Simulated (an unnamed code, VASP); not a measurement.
## Zr18HO36F in VASP and in the unnamed code

```
Zr O F H
1.0
    10.79752    0.00000    0.00000
     5.39876    9.35093    0.00000
     0.00000    0.00000   19.90807
Zr O F H
18 36 1 1
Direct
  0.88889 0.22222 0.16248
  0.22222 0.22222 0.16248
  0.55556 0.22222 0.16248
  0.88889 0.55556 0.16248
  0.22222 0.55556 0.16248
  0.55556 0.55556 0.16248
  0.88889 0.88889 0.16248
  0.22222 0.88889 0.16248
  0.55556 0.88889 0.16248
  0.00499 0.99457 0.30547
  0.33353 0.00012 0.30588
  0.66593 0.99701 0.30535
  0.00118 0.33431 0.30569
  0.33066 0.33229 0.30533
  0.67241 0.33915 0.31004
  0.00004 0.66594 0.30423
  0.32819 0.67163 0.30546
  0.66805 0.66789 0.30572
  0.10986 0.44318 0.34502
  0.40205 0.46764 0.35324
  0.78535 0.45198 0.34254
  0.11134 0.77804 0.34462
  0.44310 0.78095 0.34465
  0.77613 0.77670 0.34508
  0.11418 0.10994 0.34462
  0.44325 0.10999 0.34467
  0.80085 0.06879 0.35322
  0.00000 0.00000 0.19938
  0.33333 0.00000 0.19938
  0.66667 0.00000 0.19938
  0.00000 0.33333 0.19938
  0.33333 0.33333 0.19938
  0.66667 0.33333 0.19938
  0.00000 0.66667 0.19938
  0.33333 0.66667 0.19938
  0.66667 0.66667 0.19938
  0.88648 0.21913 0.27162
  0.22248 0.22288 0.26750
  0.55972 0.22653 0.27395
  0.89103 0.55776 0.26651
  0.22003 0.55587 0.26652
  0.55236 0.55313 0.27164
  0.88917 0.88663 0.26653
  0.22217 0.88888 0.26764
  0.55608 0.88922 0.26747
  0.77778 0.77778 0.12558
  0.11111 0.77778 0.12558
  0.44444 0.77778 0.12558
  0.77778 0.11111 0.12558
  0.11111 0.11111 0.12558
  0.44444 0.11111 0.12558
  0.77778 0.44444 0.12558
  0.11111 0.44444 0.12558
  0.44444 0.44444 0.12558
  0.65674 0.32340 0.40647
  0.61343 0.28005 0.39707
```

Alike in both runs: task single point; functional PBE; dispersion D3(BJ); k mesh 1 × 1 × 1; occupations gaussian, width 0.03 eV; no spin polarisation.

```csv
,VASP,unnamed code
version,VASP 6.6.1,unnamed code
potentials or method,"VASP PAW PBE potentials, release 64 (Zr_sv, O, F, H)","scalar-relativistic, plane waves, PAW"
plane-wave cutoff (eV),520,420
valence electrons in the cell,440,440
```

|  | VASP | unnamed code | unnamed code less VASP |
| --- | --- | --- | --- |
| rms of the force components (eV/Å) | 1.395 | 1.260 | -0.1343 |

Atom by atom the forces differ by 0.155 eV/Å (rms over components).

Cost of the runs:

|  | VASP | unnamed code |
| --- | --- | --- |
| wall time | not given | 3 s |
| run on | 1 core | 4 threads |
| processor | Intel Xeon 8259CL | AMD EPYC 7R13 (Zen 3) |
| GPUs | none | 1 NVIDIA H100 GPU |
| launch command | `mpirun -np 1 vasp_gam > vasp.out` | not recorded |

Each run was timed once on a host shared with other jobs, which can slow it. A run may also have computed things that aren't shown. The unnamed code was a development build.
